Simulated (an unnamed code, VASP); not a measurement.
# ZnSi2N2 in VASP and in the unnamed code

Contents of INCAR:

```
SYSTEM = ZnSi2N2
PREC = Accurate ; ENCUT = 520
EDIFF = 1E-7 ; ISMEAR = 0
SIGMA = 0.1 ; LREAL = .False.
LASPH = .True. ; NELM = 150
ALGO = Normal ; ISIF = 2
LWAVE = .False. ; LCHARG = .False.
ISPIN = 2 ; MAGMOM = 0 0 0 0 0 0 1 1 1 1
LORBIT = 11 ; GGA = PE
NBANDS = 45
```

File KPOINTS:

```
regular mesh
0
Gamma
  6 6 2
  0 0 0
```

File POSCAR:

```
ZnSi2N2
1.0
    3.7269940300      0.0000000000      0.0000000000
    0.0000000000      3.7269940300      0.0000000000
    0.0000000000      0.0000000000      7.6484206800
Zn Si N
2 4 4
Direct
    0.0000000000      0.0000000000      0.7500000000
    0.0000000000      0.0000000000      0.2500000000
    0.2189660100      0.5000000000      0.0000000000
    0.7810339900      0.5000000000      0.0000000000
    0.5000000000      0.2189660100      0.5000000000
    0.5000000000      0.7810339900      0.5000000000
    0.5000000000      0.1845900000      0.0000000000
    0.5000000000      0.8154100000      0.0000000000
    0.8154100000      0.5000000000      0.5000000000
    0.1845900000      0.5000000000      0.5000000000
```

Input for the unnamed code:

```yaml
crystal:
  lattice:
    - [3.72699403, 0.0, 0.0]
    - [0.0, 3.72699403, 0.0]
    - [0.0, 0.0, 7.64842068]
  atoms:
    - { symbol: Zn, position: [0.0, 0.0, 0.75] }
    - { symbol: Zn, position: [0.0, 0.0, 0.25] }
    - { symbol: Si, position: [0.21896601, 0.5, 0.0] }
    - { symbol: Si, position: [0.78103399, 0.5, 0.0] }
    - { symbol: Si, position: [0.5, 0.21896601, 0.5] }
    - { symbol: Si, position: [0.5, 0.78103399, 0.5] }
    - { symbol: "N", position: [0.5, 0.18459, 0.0], spin: 1.0 }
    - { symbol: "N", position: [0.5, 0.81541, 0.0], spin: 1.0 }
    - { symbol: "N", position: [0.81541, 0.5, 0.5], spin: 1.0 }
    - { symbol: "N", position: [0.18459, 0.5, 0.5], spin: 1.0 }
basis:
  ecutwfc: 420
kpoints:
  mp_grid: { grid: [6, 6, 2] }
hamiltonian:
  xc: pbe
scf:
  occupations: { method: gaussian, width: 0.1 }
  lower_state_search: "off"
output:
  forces: true
  stress: true
  eigenvalues: true
  populations: true
magnetization:
  spin_polarized: true
```

Change from the starting cell: species swapped into the EuB2C2 type (P4_2/mmc, No. 131).

Alike in both runs: task single point; functional PBE; k mesh 6 × 6 × 2; occupations gaussian, width 0.1 eV; collinear spin.

```csv
,VASP,unnamed code
version,VASP 6.6.1,unnamed code
potentials or method,"VASP PAW PBE potentials, release 64 (Zn, Si, N)","scalar-relativistic, plane waves, PAW"
plane-wave cutoff (eV),520,420
valence electrons in the cell,60,60
```

```tsv
	VASP	unnamed code	unnamed code less VASP
gap on the k mesh at the Fermi level (eV)	none	none	-
rms of the force components (eV/Å)	4.928	4.948	+0.0197
net moment per atom (μB)	0.00	0.00	0.000
```

Atom by atom the forces differ by 0.042 eV/Å (rms over components). A gap of «none» marks a metal or a gap that the smearing closes. The unnamed code's warnings: seeded moment not kept.

The k mesh is coarse, so the values compare programs but aren't converged.

Run times:

|  | VASP | unnamed code |
| --- | --- | --- |
| wall time | not given | 25 s |
| run on | 1 core | 1 thread |
| processor | Intel Xeon Platinum 8259CL (Skylake/Cascade Lake) | Intel Xeon at 2.7 GHz |
| launch command | `mpirun -np 1 vasp_std > vasp.out` | `dft run input.yaml --threads 1 --pin off --max-ram 2560MiB --backend cpu --events-out ev --progress --plain --runs-dir out` |

Each time is that of a single run on a shared host, so it is rough. A time includes anything else that the run computed. The unnamed code was a development build.
